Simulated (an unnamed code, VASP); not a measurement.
## Si3C in VASP and in the unnamed code

```
CELL_PARAMETERS angstrom
2.65117 0.00000 0.00000
0.00000 2.65117 0.00000
0.00000 0.00000 7.10681
ATOMIC_POSITIONS crystal
Si 0.00000 0.00000 0.00000
Si 0.50000 0.50000 0.33181
Si 0.50000 0.50000 0.66819
C 0.00000 0.00000 0.50000
```

Alike in both runs: task relaxation of cell and atoms; functional PBE; k mesh 18 × 18 × 8; occupations gaussian, width 0.1 eV; no spin polarisation.

|  | VASP | unnamed code |
| --- | --- | --- |
| version | VASP 6.6.1 | unnamed code |
| potentials or method | VASP PAW PBE potentials, release 64 (Si, C) | scalar-relativistic, plane waves, PAW |
| plane-wave cutoff (eV) | 600 | 420 |
| valence electrons in the cell | 16 | 16 |

|  | VASP | unnamed code | unnamed code less VASP |
| --- | --- | --- | --- |
| gap on the k mesh at the Fermi level, each at its own relaxed structure (eV) | none | none | - |
| relaxed volume (Å³/atom) | 11.63 | 11.63 | +0.006 |
| relaxed length of the cell vector where the two differ most in proportion (Å) | 2.749 | 2.751 | +0.0010 |

A gap of «none» marks a metal or a gap that the smearing closes.

Noted on VASP's run: too few bands were computed for a metal, which touches its energy and stress.

Cost of the runs:

- unnamed code: 136 s of wall time on 1 thread of an Intel Xeon at 2.7 GHz, started by `dft run input.yaml --threads 1 --pin off --max-ram 2560MiB --backend cpu --events-out ev --progress --plain --runs-dir out`.

Each run was timed once on a shared host, so it is rough. The unnamed code's time covers its whole relaxation, of 13 steps. The unnamed code was a development build. These times show the scale of the cost.
